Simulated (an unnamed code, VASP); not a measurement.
## Two plane-wave programs on AsP

INCAR

```
  PREC = Accurate
  ENCUT = 400
  EDIFF = 1E-6
  ISMEAR = 0
  SIGMA = 0.02
  LREAL = False
  LASPH = True
  NELM = 120
  ALGO = Normal
  ISIF = 2
  LWAVE = False
  LCHARG = True
  LDIPOL = True
  IDIPOL = 3
  DIPOL = 0.5 0.5 0.500
  GGA = PE
  IVDW = 12
  LELF = True
  LVHAR = True
  LVACPOTAV = True
  NBANDS = 12
  GGA_COMPAT = False
  NELMDL = -8
```

File KPOINTS:

```
Automatic mesh
0
Gamma
  9 9 1
```

POSCAR

```
AsP
1.0
    3.2570000000      0.0000000000      0.0000000000
   -1.6285000000      2.8206447401      0.0000000000
    0.0000000000      0.0000000000     28.0000000000
P As
1 1
Direct
    0.3333333333      0.6666666667      0.5151964286
    0.6666666667      0.3333333333      0.4848035714
```

Input for the unnamed code:

```yaml
crystal:
  lattice:
    - [3.257, 0.0, 0.0]
    - [-1.6285, 2.8206447401, 0.0]
    - [0.0, 0.0, 28.0]
  atoms:
    - { symbol: P, position: [0.3333333333, 0.6666666667, 0.5151964286] }
    - { symbol: As, position: [0.6666666667, 0.3333333333, 0.4848035714] }
  periodic: [true, true, false]
basis:
  ecutwfc: 420
kpoints:
  mp_grid: { grid: [9, 9, 1] }
hamiltonian:
  xc: pbe
  dispersion: d3bj
scf:
  occupations: { method: gaussian, width: 0.02 }
output:
  forces: true
  stress: true
  eigenvalues: true
```

Alike in both runs: task single point; functional PBE; dispersion D3(BJ); k mesh 9 × 9 × 1; occupations gaussian, width 0.02 eV; no spin polarisation.

```csv
,VASP,unnamed code
version,VASP 6.6.1,unnamed code
potentials or method,"VASP PAW PBE potentials, release 64 (P, As), cutoff 400 eV","scalar-relativistic, plane waves, PAW"
valence electrons in the cell,10,20
```

|  | VASP | unnamed code | unnamed code less VASP |
| --- | --- | --- | --- |
| gap on the k mesh at the Fermi level (eV) | none | none | - |
| rms of the force components (eV/Å) | 4.568 | 4.489 | -0.0792 |
| work function, face that differs most (eV) | 5.20 | 5.23 | +0.035 |

Atom by atom the forces differ by 0.079 eV/Å (rms over components). A gap of «none» marks a metal or a gap that the smearing closes. VASP's potentials hold 10 valence electrons a cell and the unnamed code's 20, so a difference there can come from the potentials and not from the codes.

How long it took:

|  | unnamed code | VASP |
| --- | --- | --- |
| wall time | 3.6 s | not given |
| run on | 1 thread | 1 core |
| processor | Intel Xeon Platinum 8559C (Emerald Rapids) | Intel Xeon 8259CL |
| launch command | `dft run input.yaml --threads 1 --pin off --max-ram 3072MiB --backend cpu --events-out ev --progress --plain --runs-dir out` | `mpirun -np 1 vasp_std > vasp.out` |

Each time is that of a single run on a shared host, so it is rough. A time includes anything else that the run computed. The unnamed code was a development build. These times show the scale of the cost.
